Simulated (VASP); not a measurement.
Crystal: WSe2.

```
W Se
1.0
     3.24993    0.00000    0.00000
    -1.62496    2.81452    0.00000
     0.00000    0.00000   12.82612
W Se
2 4
Direct
  0.66597 0.33403 0.75000
  0.33403 0.66597 0.25000
  0.33384 0.66595 0.88257
  0.66595 0.33384 0.38257
  0.33405 0.66616 0.61743
  0.66616 0.33405 0.11743
```

Program: VASP 6.6.1. Alike in all runs: task single point; no spin polarisation; cell as given; smearing fermi-dirac 0.01 eV.

**Question.** Order these runs on this cell by their pressure, lowest first.
A. level PBE; potentials or basis VASP PAW PBE potentials, release 64 (W_sv, Se); k mesh 6 × 6 × 2, shifted; cutoff (eV) 500
B. level r2SCAN; potentials or basis VASP PAW PBE potentials, release 64 (W_sv, Se); k mesh 3 × 3 × 1, shifted; cutoff (eV) 550
C. level LDA; potentials or basis VASP PAW LDA potentials, release 64 (W_sv, Se); k mesh 3 × 3 × 1, shifted; cutoff (eV) 500

**Answer.** C (-2.3 GPa), B (3.4 GPa), A (5.4 GPa).

Caveats: the cell stands under pressure (at least some runs); the PAW data sets were made with another functional, which shifts forces and pressure a little (at least some runs).

Wall times with 6 atoms in the input: LDA single point, 2.6 min; PBE single point, 5.7 min; r2SCAN single point, 15 min. They ran on one MPI rank of Intel Xeon 8259CL. Launch command: `mpirun -np 1 vasp_std > vasp.out`. The times give a sense of scale, and aren't a controlled comparison. The hosts were shared with other jobs.
